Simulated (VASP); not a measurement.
# SiO2 (P4_2/nmc) in VASP: vibrations by perturbation theory with PBEsol

Aim: the vibrations by perturbation theory of SiO2 with PBEsol.

Everything below comes from runs of VASP 6.6.1. Logs are shortened: lines on timing, memory, paths and dates and some standing lists are left out, and cuts for length are marked.

## 1. The cell of the first run

It takes space group P4_2/nmc (No. 137, tetragonal). Conventional cell: a = 2.821 Å, b = 2.821 Å, c = 8.646 Å, α = 90.00°, β = 90.00°, γ = 90.00°. Within 2.2 Å of Si (site symmetry -4m2) lie 4 O at 1.65 Å. O (site symmetry 2mm) has 2 Si at 1.65 Å within 2.2 Å.

## 2. Vibrations by perturbation theory, PBEsol

INCAR reads:

```
PREC = Accurate
ENCUT = 520
EDIFF = 1E-8
ISMEAR = 0
SIGMA = 0.01
LREAL = F
LASPH = T
NELM = 60
ALGO = Normal
ISIF = 2
LWAVE = F
LCHARG = F
GGA = PS
IBRION = 8
NSW = 1
LEPSILON = T
```

KPOINTS reads:

```
regular mesh
0
Gamma
  8 8 2
```

POSCAR reads:

```
SiO2
1.0
    2.8205094036      0.0000000000      0.0000000000
    0.0000000000      2.8205094036      0.0000000000
    0.0000000000      0.0000000000      8.6458758266
Si O
2 4
Direct
    0.0000000000      0.0000000000      0.0000000000
    0.5000000000      0.5000000000      0.5000000000
    0.0000000000      0.5000000000      0.4011854645
    0.0000000000      0.5000000000      0.9011854645
    0.5000000000      0.0000000000      0.5988145355
    0.5000000000      0.0000000000      0.0988145355
```

Potentials or basis: VASP PAW PBE potentials, release 64 (Si, O).

Started as:

```bash
$ cat potpaw_PBE.64/Si/POTCAR potpaw_PBE.64/O/POTCAR > POTCAR
$ mpirun -np 1 vasp_std > vasp.out
```

OUTCAR:

```text
PREC = Accurate
   ENCUT = 520
   EDIFF = 1E-8
   ISMEAR = 0
   LREAL = F
   LASPH = T
   NELM = 60
   ISIF = 2
   GGA = PS
   IBRION = 8
   NSW = 1
   LEPSILON = T

 ion  position               nearest neighbor table
   1  0.000  0.000  0.000-   4 1.65   6 1.65   4 1.65   6 1.65
   2  0.500  0.500  0.500-   3 1.65   5 1.65   5 1.65   3 1.65
   3  0.000  0.500  0.401-   2 1.65   2 1.65
   4  0.000  0.500  0.901-   1 1.65   1 1.65
   5  0.500  0.000  0.599-   2 1.65   2 1.65
   6  0.500  0.000  0.099-   1 1.65   1 1.65

  LATTYP: Found a simple tetragonal cell.
 ALAT       =     2.8205094036
 C/A-ratio  =     3.0653596884

  Lattice vectors:

 A1 = (   2.8205094036,   0.0000000000,   0.0000000000)
 A2 = (   0.0000000000,   2.8205094036,   0.0000000000)
 A3 = (   0.0000000000,   0.0000000000,   8.6458758266)

Analysis of symmetry for initial positions (statically):
=====================================================================
 Subroutine PRICEL returns:
 Original cell was already a primitive cell.

 Routine SETGRP: Setting up the symmetry group for a
 simple tetragonal supercell.

 Subroutine GETGRP returns: Found 16 space group operations
 (whereof  8 operations were pure point group operations)
 out of a pool of 16 trial point group operations.

The static configuration has the point symmetry D_2d.
 The point group associated with its full space group is D_4h.

Analysis of symmetry for dynamics (positions and initial velocities):
=====================================================================
 Subroutine PRICEL returns:
 Original cell was already a primitive cell.

 Routine SETGRP: Setting up the symmetry group for a
 simple tetragonal supercell.

 Subroutine GETGRP returns: Found 16 space group operations
 (whereof  8 operations were pure point group operations)
 out of a pool of 16 trial point group operations.

The dynamic configuration has the point symmetry D_2d.
 The point group associated with its full space group is D_4h.

 Subroutine INISYM returns: Found 16 space group operations
 (whereof  8 operations are pure point group operations),
 and found     1 'primitive' translations

----------------------------------------------------------------------------------------

                                     Primitive cell

  volume of cell :      68.7803

  direct lattice vectors                    reciprocal lattice vectors
[... 806 lines left out ...]
  x     0.00000    -0.00000     0.00000     0.00000     0.00000     0.00000
  y     0.00000     0.00000     0.00000     0.00000     0.00000     0.00000
  z     0.00000     0.00000     0.00000     0.00000     0.00000     0.00000

 PIEZOELECTRIC TENSOR (including local field effects)  for field in x, y, z        (C/m^2)
          XX          YY          ZZ          XY          YZ          ZX
  --------------------------------------------------------------------------------
  x     0.00000    -0.00000     0.00000     0.00000     0.00000     0.00000
  y     0.00000     0.00000     0.00000     0.00000     0.00000     0.00000
  z     0.00000     0.00000     0.00000     0.00000     0.00000     0.00000

 BORN EFFECTIVE CHARGES (including local field effects) (in |e|, cummulative output)
 ---------------------------------------------------------------------------------
 ion    1
    1     3.67968     0.00000    -0.00000
    2     0.00000     3.67968    -0.00000
    3     0.00000     0.00000     1.92664
 ion    2
    1     3.67968     0.00000    -0.00000
    2     0.00000     3.67968    -0.00000
    3     0.00000     0.00000     1.92664
 ion    3
    1    -2.38222     0.00000     0.00000
    2     0.00000    -1.29746     0.00000
    3     0.00000     0.00000    -0.96332
 ion    4
    1    -1.29746     0.00000     0.00000
    2     0.00000    -2.38222     0.00000
    3     0.00000     0.00000    -0.96332
 ion    5
    1    -1.29746     0.00000     0.00000
    2     0.00000    -2.38222     0.00000
    3     0.00000     0.00000    -0.96332
 ion    6
    1    -2.38222     0.00000    -0.00000
    2     0.00000    -1.29746     0.00000
    3     0.00000     0.00000    -0.96332

 INTERNAL STRAIN TENSOR FOR ION    6 for displacements in x,y,z  (eV/Angst):
          X           Y           Z          XY          YZ          ZX
  --------------------------------------------------------------------------------
  x     0.00000     0.00000     0.00000     0.00000     0.00000   -32.53721
  y     0.00000     0.00000     0.00000     0.00000    -8.86185     0.00000
  z   -29.49009    -1.58756   -17.55604     0.00000     0.00000     0.00000

 SECOND DERIVATIVES (NOT SYMMETRIZED)
 ------------------------------------
               1X          1Y          1Z          2X          2Y          2Z          3X          3Y          3Z          4X          4Y          4Z          5X          5Y          5Z          6X          6Y          6Z
  1X   -31.183481    0.000000    0.000000    0.005793    0.000000    0.000000    0.006142    0.000000    0.000000    1.757461    0.000000    0.000000   -0.006702    0.000000    0.000000   29.420787    0.000000    0.000000
  1Y     0.000000  -31.183481    0.000000    0.000000    0.005793    0.000000    0.000000   -0.006702    0.000000    0.000000   29.420787    0.000000    0.000000    0.006142    0.000000    0.000000    1.757461    0.000000
  1Z     0.000000    0.000000  -41.672612    0.000000    0.000000    3.954616    0.000000    0.000000   -1.991722    0.000000    0.000000   20.850720    0.000000    0.000000   -1.991722    0.000000    0.000000   20.850720
  2X     0.005793    0.000000    0.000000  -31.183481    0.000000    0.000000   29.420787    0.000000    0.000000   -0.006702    0.000000    0.000000    1.757461    0.000000    0.000000    0.006142    0.000000    0.000000
  2Y     0.000000    0.005793    0.000000    0.000000  -31.183481    0.000000    0.000000    1.757461    0.000000    0.000000    0.006142    0.000000    0.000000   29.420787    0.000000    0.000000   -0.006702    0.000000
  2Z     0.000000    0.000000    3.954616    0.000000    0.000000  -41.672612    0.000000    0.000000   20.850720    0.000000    0.000000   -1.991722    0.000000    0.000000   20.850720    0.000000    0.000000   -1.991722
  3X     0.008543    0.000000    0.000000   29.426769    0.000000    0.000000  -34.152695    0.000000    0.000000    0.029006    0.000000    0.000000    4.527691    0.000000    0.000000    0.160687    0.000000    0.000000
  3Y     0.000000    0.000291    0.000000    0.000000    1.757507    0.000000    0.000000   -6.375440    0.000000    0.000000    0.026541    0.000000    0.000000    4.528354    0.000000    0.000000    0.062748    0.000000
  3Z     0.000000    0.000000   -2.019713    0.000000    0.000000   20.877977    0.000000    0.000000  -21.220922    0.000000    0.000000    1.062147    0.000000    0.000000    0.218976    0.000000    0.000000    1.081536
  4X     1.757507    0.000000    0.000000    0.000291    0.000000    0.000000    0.026541    0.000000    0.000000   -6.375440    0.000000    0.000000    0.062748    0.000000    0.000000    4.528354    0.000000    0.000000
  4Y     0.000000   29.426769    0.000000    0.000000    0.008543    0.000000    0.000000    0.029006    0.000000    0.000000  -34.152695    0.000000    0.000000    0.160687    0.000000    0.000000    4.527691    0.000000
  4Z     0.000000    0.000000   20.877977    0.000000    0.000000   -2.019713    0.000000    0.000000    1.062147    0.000000    0.000000  -21.220922    0.000000    0.000000    1.081536    0.000000    0.000000    0.218976
  5X     0.000291    0.000000    0.000000    1.757507    0.000000    0.000000    4.528354    0.000000    0.000000    0.062748    0.000000    0.000000   -6.375440    0.000000    0.000000    0.026541    0.000000    0.000000
  5Y     0.000000    0.008543    0.000000    0.000000   29.426769    0.000000    0.000000    4.527691    0.000000    0.000000    0.160687    0.000000    0.000000  -34.152695    0.000000    0.000000    0.029006    0.000000
  5Z     0.000000    0.000000   -2.019713    0.000000    0.000000   20.877977    0.000000    0.000000    0.218976    0.000000    0.000000    1.081536    0.000000    0.000000  -21.220922    0.000000    0.000000    1.062147
  6X    29.426769    0.000000    0.000000    0.008543    0.000000    0.000000    0.160687    0.000000    0.000000    4.527691    0.000000    0.000000    0.029006    0.000000    0.000000  -34.152695    0.000000    0.000000
  6Y     0.000000    1.757507    0.000000    0.000000    0.000291    0.000000    0.000000    0.062748    0.000000    0.000000    4.528354    0.000000    0.000000    0.026541    0.000000    0.000000   -6.375440    0.000000
  6Z     0.000000    0.000000   20.877977    0.000000    0.000000   -2.019713    0.000000    0.000000    1.081536    0.000000    0.000000    0.218976    0.000000    0.000000    1.062147    0.000000    0.000000  -21.220922

 Eigenvectors and eigenvalues of the dynamical matrix
 ----------------------------------------------------

   1 f  =   27.618000 THz   173.529010 2PiTHz  921.237307 cm-1   114.218818 meV
             X         Y         Z           dx          dy          dz
      0.000000  0.000000  0.000000    -0.396682   -0.046667    0.000000
      1.410255  1.410255  4.322938     0.396682    0.046667   -0.000000
      0.000000  1.410255  3.468600    -0.577537    0.005604    0.000000
      0.000000  1.410255  7.791538    -0.047633    0.067944    0.000000
      1.410255  0.000000  5.177276     0.047633   -0.067944    0.000000
      1.410255  0.000000  0.854338     0.577537   -0.005604   -0.000000
[... 145 lines left out ...]
  18 f/i=    0.003298 THz     0.020724 2PiTHz    0.110021 cm-1     0.013641 meV
             X         Y         Z           dx          dy          dz
      0.000000  0.000000  0.000000     0.439626    0.201346    0.000000
      1.410255  1.410255  4.322938     0.439626    0.201346    0.000000
      0.000000  1.410255  3.468600     0.331747    0.151885    0.000000
      0.000000  1.410255  7.791538     0.331630    0.151938    0.000000
      1.410255  0.000000  5.177276     0.331630    0.151938    0.000000
      1.410255  0.000000  0.854338     0.331747    0.151885    0.000000

--------------------------------------------------------------------------------------------------------

 MACROSCOPIC STATIC DIELECTRIC TENSOR IONIC CONTRIBUTION
 ------------------------------------------------------
           3.292236     0.000000     0.000000
           0.000000     3.292236    -0.000000
           0.000000    -0.000000     0.517835
 ------------------------------------------------------

 ELASTIC MODULI CONTR FROM IONIC RELAXATION (kBar)
 Direction    XX          YY          ZZ          XY          YZ          ZX
 --------------------------------------------------------------------------------
 XX       -1910.5469   -186.2549  -1184.5019      0.0000     -0.0000     -0.0000
 YY        -186.2549  -1910.5469  -1184.5019      0.0000      0.0000      0.0000
 ZZ       -1184.5019  -1184.5019  -1338.2713      0.0000     -0.0000     -0.0000
 XY           0.0000      0.0000      0.0000      0.0000      0.0000      0.0000
 YZ          -0.0000      0.0000     -0.0000      0.0000  -1695.7376      0.0000
 ZX          -0.0000      0.0000     -0.0000      0.0000      0.0000  -1662.7835
 --------------------------------------------------------------------------------

 PIEZOELECTRIC TENSOR IONIC CONTR  for field in x, y, z        (C/m^2)
          XX          YY          ZZ          XY          YZ          ZX
  --------------------------------------------------------------------------------
  x    -0.00000     0.00000    -0.00000     0.00000     0.00000    -0.00000
  y    -0.00000    -0.00000    -0.00000     0.00000     0.00000    -0.00000
  z    -0.00000    -0.00000     0.00000     0.00000    -0.00000    -0.00000
```

Run time: 15 min. Hardware: 1 thread of Intel Xeon Platinum 8375C at 2.90GHz (Ice Lake), shared host; peak memory 0.34 GiB.

What came out:

```
Electronic dielectric tensor (diagonal)                 : 2.87, 2.87, 2.34
Born charges (mean of the diagonal)                     : Si +3.10; O -1.55 e
Highest phonon frequency at Γ, LO-TO splitting left out : 921 cm⁻¹
```

Phonon frequencies in cm⁻¹ (negative: imaginary):
| q point | frequencies |
| --- | --- |
| (0.000, 0.000, 0.000) | 0 0 0 44 51 51 376 376 379 379 603 604 828 913 919 919 921 921 |

Electronic dielectric tensor:
```
2.87 0.00 0.00
0.00 2.87 0.00
0.00 0.00 2.34
```

Born effective charge tensors (e):
atom 1, Si
```
3.68 0.00 0.00
0.00 3.68 0.00
0.00 0.00 1.93
```
atom 2, Si
```
3.68 0.00 0.00
0.00 3.68 0.00
0.00 0.00 1.93
```
atom 3, O
```
-2.38  0.00  0.00
 0.00 -1.30  0.00
 0.00  0.00 -0.96
```
atom 4, O
```
-1.30  0.00  0.00
 0.00 -2.38  0.00
 0.00  0.00 -0.96
```
atom 5, O
```
-1.30  0.00  0.00
 0.00 -2.38  0.00
 0.00  0.00 -0.96
```
atom 6, O
```
-2.38  0.00  0.00
 0.00 -1.30  0.00
 0.00  0.00 -0.96
```

Caveat: the k points lie up to 0.36 Å⁻¹ apart.
